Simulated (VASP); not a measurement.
Write the native input for VASP 6.6.1 that does the following.

* Task: single point
* Functional: r2SCAN
* Potentials or basis: VASP PAW PBE potentials, release 64 (Mg_sv, S)
* Cutoff: 920 eV
* k mesh: 8 × 8 × 8
* Occupations: fermi-dirac, width 0.02 eV
* Spin: no spin polarisation
* Dipole correction: no
* Further INCAR settings: ALGO = Normal; EDIFF = 1e-06; NBANDS = 15

MgS:

```
CELL_PARAMETERS angstrom
3.26282 0.00000 0.00000
0.00000 3.26282 0.00000
0.00000 0.00000 3.26282
ATOMIC_POSITIONS crystal
Mg 0.00000 0.00000 0.00000
S 0.50000 0.50000 0.50000
```

One way to write it, as run:

POSCAR

```
MgS
1.0
    3.2628174056      0.0000000000      0.0000000000
    0.0000000000      3.2628174056      0.0000000000
    0.0000000000      0.0000000000      3.2628174056
Mg S
1 1
Direct
    0.0000000000      0.0000000000      0.0000000000
    0.5000000000      0.5000000000      0.5000000000
```

INCAR.step1

```
PREC = Accurate ; ENCUT = 920
ISMEAR = -1 ; SIGMA = 0.02
LREAL = False ; LASPH = True
NELM = 120 ; NBANDS = 15
GGA = PE ; ALGO = Normal
EDIFF = 1E-5 ; LWAVE = True
LCHARG = False ; GGA_COMPAT = False
```

INCAR.step2

```
PREC = Accurate ; ENCUT = 920
EDIFF = 1E-6 ; ISMEAR = -1
SIGMA = 0.02 ; LREAL = False
LASPH = True ; NELM = 120
ALGO = Normal ; ISIF = 2
LWAVE = False ; LCHARG = False
METAGGA = R2SCAN ; LMIXTAU = True
NBANDS = 15 ; ISTART = 1
GGA_COMPAT = False
```

KPOINTS

```
Automatic mesh
0
Gamma
  8 8 8
```

Potentials or basis: VASP PAW PBE potentials, release 64 (Mg_sv, S).

Run with:

```console
$ cat potpaw_PBE.64/Mg_sv/POTCAR potpaw_PBE.64/S/POTCAR > POTCAR
$ cp INCAR.step1 INCAR
$ mpirun -np 1 vasp_std > vasp.out
$ cp INCAR.step2 INCAR
$ mpirun -np 1 vasp_std > vasp.out
```

Results of the run:

```yaml
Pressure: -0.1 GPa
Band_gap_on_the_k_mesh: 0.10 eV
```

Caveat: the structure was generated, so it needn't be the stable form of MgS; semilocal functionals underestimate gaps, and a narrow one can read as zero; the PAW data sets were made with another functional, which shifts forces and pressure a little.

It took 36 s on 1 thread of Intel(R) Xeon(R) 6975P-C (Granite Rapids) (shared host), peak memory 0.2 GiB.
